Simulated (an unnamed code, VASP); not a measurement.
## Two plane-wave programs on ZnS

```
Zn S
1.0
     3.44558    0.00000    0.00000
    -1.72279    2.98396    0.00000
     0.00000    0.00000    5.81635
Zn S
2 2
Direct
  0.33333 0.66667 0.00479
  0.66667 0.33333 0.50479
  0.33333 0.66667 0.37021
  0.66667 0.33333 0.87021
```

Alike in both runs: task single point; functional PBE; k mesh 12 × 12 × 6; occupations gaussian, width 0.02 eV; no spin polarisation.

```csv
,VASP,unnamed code
version,VASP 6.6.1,unnamed code
potentials or method,"VASP PAW PBE potentials, release 64 (Zn, S)","scalar-relativistic, plane waves, PAW"
plane-wave cutoff (eV),520,420
valence electrons in the cell,36,36
```

```csv
,VASP,unnamed code,unnamed code less VASP
gap on the k mesh at the Fermi level (eV),2.92,2.90,-0.013
least direct gap on the mesh (eV),3.34,3.31,-0.032
```

The functional is the same, so the differences come from potentials, cutoffs and numerics.

How long it took:

- unnamed code: 8.2 s of wall time on 1 thread of an Intel Xeon 6975P-C (Granite Rapids), started by `dft run input.yaml --threads 1 --pin off --max-ram 2560MiB --backend cpu --events-out ev --progress --plain --runs-dir out`.

Each run was timed once on a host shared with other jobs, which can slow it. A run may also have computed things that aren't shown. The unnamed code was a development build.
